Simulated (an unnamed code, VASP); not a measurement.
## C: VASP beside the unnamed code

```
CELL_PARAMETERS angstrom
0.00000 1.78012 1.78012
1.78012 0.00000 1.78012
1.78012 1.78012 0.00000
ATOMIC_POSITIONS crystal
C 0.00000 0.00000 0.00000
C 0.25000 0.25000 0.25000
```

Alike in both runs: task single point; functional HSE06; k mesh 8 × 8 × 8; no spin polarisation.

|  | VASP | unnamed code |
| --- | --- | --- |
| version | VASP 6.6.1 | unnamed code |
| potentials or method | VASP PAW PBE potentials, release 64 (C) | plane waves, PAW |
| plane-wave cutoff (eV) | 520 | 420 |
| occupations | gaussian, width 0.01 eV | fixed |
| valence electrons in the cell | 8 | 8 |

VASP gave:

* gap on the k mesh at the Fermi level (eV): 5.29
* pressure (GPa): -4.9

Task: Which values does the unnamed code return?

Result: gap on the k mesh at the Fermi level (eV): 5.30; pressure (GPa): -5.8.

The unnamed code's warnings: stress exchange threshold loose, stress scf threshold loose.

How long it took:

|  | VASP | unnamed code |
| --- | --- | --- |
| wall time | not given | 11 s |
| run on | 1 core | 2 threads |
| processor | Intel Xeon 8259CL | AMD EPYC 7R13 (Zen 3) |
| GPUs | none | 1 NVIDIA H100 GPU |
| launch command | `mpirun -np 1 vasp_std > vasp.out` | not recorded |

Each time is that of a single run on a host shared with other jobs, which can slow it. A time includes anything else that the run computed. The unnamed code was a development build.
